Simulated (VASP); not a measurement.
# In3Hg2Se8 (a cell with a defect) in VASP: single point with PBE

Aim: the single point of In3Hg2Se8 (a cell with a defect) with PBE.

All numbers are computed with VASP 6.6.1; they aren't measurements. Logs are shortened: lines on timing, memory, paths and dates and some standing lists are left out, and cuts for length are marked.

### 1 The cell of the first run

The cell holds a defect, 13 atoms: a = 5.854 Å, b = 5.854 Å, c = 14.565 Å, α = 66.30°, β = 66.30°, γ = 90.00°.

### 2 Single point, PBE

INCAR reads:

```
PREC = Accurate
ENCUT = 400
EDIFF = 1E-6
ISMEAR = -1
SIGMA = 0.05
LREAL = False
LASPH = True
NELM = 120
ALGO = Normal
ISIF = 2
LWAVE = False
LCHARG = False
GGA = PE
NBANDS = 68
GGA_COMPAT = False
```

KPOINTS reads:

```
regular mesh
0
Gamma
  3 3 2
```

POSCAR reads:

```
In3Hg2Se8
1.0
    0.0000000000      5.8538780000      0.0000000000
    5.8538780000      0.0000000000      0.0000000000
    5.8538780000      5.8538780000    -11.9839960000
Se Hg In
8 2 3
Direct
    0.2770371640      0.4268858626      0.3965013006
    0.5755552744      0.1420069497      0.1473672054
    0.8457527385      0.8697860375      0.3610653742
    0.1398212568      0.6708171197      0.1427966932
    0.4316733844      0.4306072535      0.8486484809
    0.5711943564     -0.0376326468      0.6714239557
    0.9238166529      0.8764806818      0.8772442848
    0.2418857752      0.5298752071      0.5465922218
   -0.0001917427      0.0678024998      0.0084568620
   -0.0379344109     -0.0400760681      0.4990304570
    0.7293117751      0.2971430487      0.2689411779
    0.4985868355      0.5370570599      0.0014227308
    0.8036397036      0.2216282575      0.7286691351
```

Potentials or basis: VASP PAW PBE potentials, release 64 (Se, Hg, In_d).

Command:

```console
$ cat potpaw_PBE.64/Se/POTCAR potpaw_PBE.64/Hg/POTCAR potpaw_PBE.64/In_d/POTCAR > POTCAR
$ mpirun -np 1 vasp_std > vasp.out
```

OUTCAR:

```text
PREC = Accurate
   ENCUT = 400
   EDIFF = 1E-6
   ISMEAR = -1
   LREAL = False
   LASPH = True
   NELM = 120
   ISIF = 2
   GGA = PE

 ion  position               nearest neighbor table
   1  0.277  0.427  0.397-   8 2.43  10 2.76  11 2.87
   2  0.576  0.142  0.147-  12 2.62   9 2.67  11 2.71
   3  0.846  0.870  0.361-  11 2.56  10 2.59
   4  0.140  0.671  0.143-  12 2.66  11 2.68   9 2.75
   5  0.432  0.431  0.849-  12 2.70   9 2.76  13 2.82
   6  0.571  0.962  0.671-  13 2.60  10 2.64
   7  0.924  0.876  0.877-  12 2.63  13 2.64   9 2.74
   8  0.242  0.530  0.547-   1 2.43  13 2.75  10 3.00
   9  1.000  0.068  0.008-   2 2.67   7 2.74   4 2.75   5 2.76
  10  0.962  0.960  0.499-   3 2.59   6 2.64   1 2.76   8 3.00  11 3.92
  11  0.729  0.297  0.269-   3 2.56   4 2.68   2 2.71   1 2.87  10 3.92
  12  0.499  0.537  0.001-   2 2.62   7 2.63   4 2.66   5 2.70
  13  0.804  0.222  0.729-   6 2.60   7 2.64   8 2.75   5 2.82

  LATTYP: Found a simple tetragonal cell.
 ALAT       =     5.8538780000
 C/A-ratio  =     2.0471892308

  Lattice vectors:

 A1 = (   0.0000000000,   5.8538780000,   0.0000000000)
 A2 = (   5.8538780000,   0.0000000000,   0.0000000000)
 A3 = (   0.0000000000,   0.0000000000, -11.9839960000)

Analysis of symmetry for initial positions (statically):
=====================================================================
 Subroutine PRICEL returns:
 Original cell was already a primitive cell.

 Routine SETGRP: Setting up the symmetry group for a
 simple tetragonal supercell.

 Subroutine GETGRP returns: Found  1 space group operations
 (whereof  1 operations were pure point group operations)
 out of a pool of 16 trial point group operations.

The static configuration has the point symmetry C_1 .

Analysis of symmetry for dynamics (positions and initial velocities):
=====================================================================
 Subroutine PRICEL returns:
 Original cell was already a primitive cell.

 Routine SETGRP: Setting up the symmetry group for a
 simple tetragonal supercell.

 Subroutine GETGRP returns: Found  1 space group operations
 (whereof  1 operations were pure point group operations)
 out of a pool of 16 trial point group operations.

The dynamic configuration has the point symmetry C_1 .

 Subroutine INISYM returns: Found  1 space group operations
 (whereof  1 operations are pure point group operations),
 and found     1 'primitive' translations

----------------------------------------------------------------------------------------

                                     Primitive cell

  volume of cell :     410.6662

  direct lattice vectors                    reciprocal lattice vectors
     0.000000000  5.853878000  0.000000000     0.000000000  0.170826929  0.083444621
     5.853878000  0.000000000  0.000000000     0.170826929  0.000000000  0.083444621
     5.853878000  5.853878000-11.983996000     0.000000000  0.000000000 -0.083444621

  length of vectors
     5.853878000  5.853878000 14.565436327     0.190117975  0.190117975  0.083444621

  position of ions in fractional coordinates (direct lattice)
     0.277037164  0.426885863  0.396501301
     0.575555274  0.142006950  0.147367205
     0.845752739  0.869786037  0.361065374
     0.139821257  0.670817120  0.142796693
     0.431673384  0.430607253  0.848648481
     0.571194356  0.962367353  0.671423956
     0.923816653  0.876480682  0.877244285
     0.241885775  0.529875207  0.546592222
     0.999808257  0.067802500  0.008456862
     0.962065589  0.959923932  0.499030457
     0.729311775  0.297143049  0.268941178
     0.498586835  0.537057060  0.001422731
     0.803639704  0.221628258  0.728669135

  ion indices of the primitive-cell ions
   primitive index   ion index
                 1           1
                 2           2
                 3           3
                 4           4
                 5           5
                 6           6
                 7           7
                 8           8
                 9           9
                10          10
                11          11
                12          12
                13          13

----------------------------------------------------------------------------------------

 KPOINTS: regular mesh

Automatic generation of k-mesh.
 Grid dimensions read from file:
 generate k-points for:    3    3    2

 Generating k-lattice:

  Cartesian coordinates                     Fractional coordinates (reciprocal lattice)
     0.000000000  0.056942310  0.027814874     0.333333333  0.000000000  0.000000000
     0.056942310  0.000000000  0.027814874     0.000000000  0.333333333  0.000000000
     0.000000000  0.000000000 -0.041722310     0.000000000  0.000000000  0.500000000

  Length of vectors
     0.063372658  0.063372658  0.041722310

  Shift w.r.t. Gamma in fractional coordinates (k-lattice)
     0.000000000  0.000000000  0.000000000

 -----------------------------------------------------------------------------
|                                                                             |
|           W    W    AA    RRRRR   N    N  II  N    N   GGGG   !!!           |
|           W    W   A  A   R    R  NN   N  II  NN   N  G    G  !!!           |
|           W    W  A    A  R    R  N N  N  II  N N  N  G       !!!           |
|           W WW W  AAAAAA  RRRRR   N  N N  II  N  N N  G  GGG   !            |
|           WW  WW  A    A  R   R   N   NN  II  N   NN  G    G                |
|           W    W  A    A  R    R  N    N  II  N    N   GGGG   !!!           |
|                                                                             |
|     Your reciprocal lattice and k-lattice belong to different lattice       |
|     classes:                                                                |
|                                                                             |
|        The reciprocal lattice is simple tetragonal,                         |
|        whereas your k-lattice is base-centered monoclinic.                  |
|                                                                             |
|     Results are often still useful ...                                      |
|                                                                             |
 -----------------------------------------------------------------------------

 WARNING: IBZKPT: internal override: KBLOWUP is changed to .FALSE.
      ... skipping the blow-up phase ...

 Subroutine IBZKPT returns following result:
 ===========================================

 Found     10 irreducible k-points:

 Following reciprocal coordinates:
            Coordinates               Weight
  0.000000  0.000000  0.000000      1.000000
  0.333333  0.000000  0.000000      2.000000
  0.000000  0.333333  0.000000      2.000000
  0.333333  0.333333  0.000000      2.000000
 -0.333333  0.333333  0.000000      2.000000
  0.000000  0.000000  0.500000      1.000000
  0.333333  0.000000  0.500000      2.000000
  0.000000  0.333333  0.500000      2.000000
  0.333333  0.333333  0.500000      2.000000
 -0.333333  0.333333  0.500000      2.000000
   k-points           NKPTS =     10   k-points in BZ     NKDIM =     10   number of bands    NBANDS=     68
   number of dos      NEDOS =    301   number of ions     NIONS =     13
   total plane-waves  NPLWV = 153600
   dimension x,y,z NGX =    40 NGY =   40 NGZ =   96
   dimension x,y,z NGXF=    80 NGYF=   80 NGZF=  192
   ions per type =               8   2   3
   NGX,Y,Z   is equivalent  to a cutoff of  11.36, 11.36, 10.96 a.u.
   NGXF,Y,Z  is equivalent  to a cutoff of  22.72, 22.72, 21.91 a.u.
 SYSTEM =  unknown system
   PREC   = accura    normal or accurate (medium, high low for compatibility)
   ISTART =      0    job   : 0-new  1-cont  2-samecut
   ICHARG =      2    charge: 1-file 2-atom 10-const
   ISPIN  =      1    spin polarized calculation?
   LNONCOLLINEAR =      F non collinear calculations
   LSORBIT =      F    spin-orbit coupling
   LASPH  =      T    aspherical Exc in radial PAW
   ENCUT  =  400.0 eV  29.40 Ry    5.42 a.u.   9.55  9.55 23.75*2*pi/ulx,y,z
   NELM   =    120;   NELMIN=  2; NELMDL= -5     # of ELM steps
   EDIFF  = 0.1E-05   stopping-criterion for ELM
   LREAL  =      F    real-space projection
   EDIFFG = 0.1E-04   stopping-criterion for IOM
   NSW    =      0    number of steps for IOM
   IBRION =     -1    ionic relax: 0-MD 1-quasi-New 2-CG
   NFREE  =      0    steps in history (QN), initial steepest desc. (CG)
   ISIF   =      2    stress and relaxation
   ISYM   =      2    0-nonsym 1-usesym 2-fastsym
   POTIM  = 0.5000    time-step for ionic-motion
   TEBEG  =    0.0;   TEEND  =   0.0 temperature during run
   PSTRESS=    0.0 pullay stress
   NELECT =     111.0000    total number of electrons
   NUPDOWN=      -1.0000    fix difference up-down
   EMIN   =  10.00;   EMAX   =-10.00  energy-range for DOS
   EFERMI =   0.00;   METHOD = LEGACY
   ISMEAR =    -1;   SIGMA  =   0.05  broadening in eV -4-tet -1-fermi 0-gaus
   EFERMI_NEDOS =   21; number of points for ismear=-14 and -15
   IALGO  =     38    algorithm
   IMIX   =      4    mixing-type and parameters
     AMIX     =   0.40;   BMIX     =  1.00
     AMIX_MAG =   1.60;   BMIX_MAG =  1.00
  volume/ion in A,a.u.               =      31.59       213.18
  Fermi-wavevector in a.u.,A,eV,Ry     =   1.058489  2.000253 15.243940  1.120398
  Thomas-Fermi vector in A             =   2.193800
   LORBIT       =      0    0 simple, 1 ext, 2 COOP (PROOUT), +10 PAW based schemes
   GGA     = PE    functional components
   LHFCALC =     F    Hartree Fock is set to
   AEXX    =    0.0000 exact exchange contribution
   IVDW    =     0    specifies the selected vdW correction
   LEPSILON=     F    determine dielectric tensor
   LRPA    =     F    only Hartree local field effects (RPA)
 non-spin polarized calculation
  energy-cutoff  :      400.00
  volume of cell :      410.67
 maximum number of plane-waves:      7507
 NGX is ok and might be reduce to    40
   NGX = 19   NGY = 19   NGZ = 47

 number of electron     111.0000005 magnetization

 Free energy of the ion-electron system (eV)
  ---------------------------------------------------
  ext. energy  EPLUGINS =         0.00000000
  ---------------------------------------------------
  free energy    TOTEN  =       -39.07725025 eV

  energy without entropy =      -39.02242694  energy(sigma->0) =      -39.04983860

 E-fermi :   2.0549     XC(G=0):  -8.4491

 val. band max:        2.0335157001   @ k =   0.3333   0.0000   0.0000
 cond. band min:       2.0692912190   @ k =   0.0000   0.3333   0.0000
 fundamental gap:      0.0357755189
 Fermi energy:         2.0549158300

 k-point     1 :       0.0000    0.0000    0.0000
  band No.  band energies     occupation
      1     -12.6169      2.00000
      2     -12.5996      2.00000
      3     -12.5256      2.00000
      4     -12.5087      2.00000
      5     -12.4939      2.00000
      6     -12.4508      2.00000
[... 59 lines left out ...]
     66       5.7386      0.00000
     67       6.1419      0.00000

 k-point     2 :       0.3333    0.0000    0.0000
  band No.  band energies     occupation
      1     -12.6249      2.00000
      2     -12.5973      2.00000
      3     -12.5263      2.00000
      4     -12.5129      2.00000
      5     -12.4817      2.00000
      6     -12.4535      2.00000
[... 549 lines left out ...]
     66       6.5668      0.00000
     67       6.6431      0.00000

 k-point    10 :      -0.3333    0.3333    0.5000
  band No.  band energies     occupation
      1     -12.6230      2.00000
      2     -12.5995      2.00000
      3     -12.5401      2.00000
      4     -12.5062      2.00000
      5     -12.4743      2.00000
      6     -12.4589      2.00000
[... 59 lines left out ...]
     66       6.5173      0.00000
     67       6.6655      0.00000
 [bands above 67 left out]

------------------------ aborting loop because EDIFF is reached ----------------------------------------

  FORCE on cell =-STRESS in cart. coord.  units (eV):
  Direction    XX          YY          ZZ          XY          YZ          ZX
  --------------------------------------------------------------------------------------
  -------------------------------------------------------------------------------------
  Total       -1.4024756      0.2353075     -3.7001512      1.1951632     -2.7523609      2.7579406
  in kB       -5.4716323      0.9180309    -14.4358070      4.6628216    -10.7380883     10.7598570
  external PRESSURE =      -6.3298028 kB  Pullay stress =       0.0000000 kB

 VOLUME and BASIS-vectors are now :
 -----------------------------------------------------------------------------
  energy-cutoff  :      400.00
  volume of cell :      410.67
      direct lattice vectors                 reciprocal lattice vectors
     0.000000000  5.853878000  0.000000000     0.000000000  0.170826929  0.083444621
     5.853878000  0.000000000  0.000000000     0.170826929  0.000000000  0.083444621
     5.853878000  5.853878000-11.983996000     0.000000000  0.000000000 -0.083444621

 POSITION                                       TOTAL-FORCE (eV/Angst)
 -----------------------------------------------------------------------------------
      4.82001      3.94281     -4.75167        -0.004152      0.005721      0.019796
      1.69396      4.23190     -1.76605         0.005919     -0.022185     -0.014913
      7.20525      7.06457     -4.32701        -0.020252     -0.025078      0.022613
      4.76280      1.65441     -1.71128        -0.005630      0.018090     -0.012693
      7.48861      7.49485    -10.17020         0.010140      0.002692      0.014406
      9.56401      7.27414     -8.04634         0.003081     -0.022708     -0.022291
     10.26609     10.54319    -10.51289        -0.008609     -0.002507      0.016766
      6.30151      4.61565     -6.55036         0.009184      0.023348     -0.013893
      0.44641      5.90226     -0.10135         0.006714      0.008159      0.006978
      8.54054      8.55308     -5.98038        -0.005404      0.025671     -0.009398
      3.31379      5.84365     -3.22299         0.009666     -0.010189     -0.003402
      3.15220      2.92699     -0.01705         0.001429     -0.005425     -0.003959
      5.56292      8.96995     -8.73237        -0.002084      0.004411     -0.000009
 -----------------------------------------------------------------------------------
    total drift:                                0.001448     -0.000282     -0.000737

  FREE ENERGIE OF THE ION-ELECTRON SYSTEM (eV)
  ---------------------------------------------------
  free  energy   TOTEN  =       -39.0772502512 eV

  energy  without entropy=      -39.0224269435  energy(sigma->0) =      -39.04983860
```

Run time: 5.9 min. Hardware: 1 thread of Intel Xeon 8481C, shared host; peak memory 0.47 GiB.

What came out:

| Item | Value |
| --- | --- |
| Free energy | -39.0773 eV |
| Pressure | -0.6 GPa |
| Largest force | 0.039 eV/Å |
| Band gap on the k mesh | zero (an odd number of electrons rules out a gap without spin polarisation) |

Forces in eV/Å, atoms in the order of the input:
```
Se  -0.004  0.006  0.020
Se   0.006 -0.022 -0.015
Se  -0.020 -0.025  0.023
Se  -0.006  0.018 -0.013
Se   0.010  0.003  0.014
Se   0.003 -0.023 -0.022
Se  -0.009 -0.003  0.017
Se   0.009  0.023 -0.014
Hg   0.007  0.008  0.007
Hg  -0.005  0.026 -0.009
In   0.010 -0.010 -0.003
In   0.001 -0.005 -0.004
In  -0.002  0.004  0.000
```

Stress tensor (GPa, compression positive):
```
-0.55  0.47  1.08
 0.47  0.09 -1.07
 1.08 -1.07 -1.44
```

Caveat: the k points lie up to 0.37 Å⁻¹ apart, too coarse for converged energies and pressures of a metal; spin-orbit coupling is left out, which moves the levels of the heavy elements; an odd number of electrons without spin polarisation forces a metal; a magnetic or distorted state may lie lower.

The gap in the log of VASP goes by the Fermi energy; the results here count the filled bands.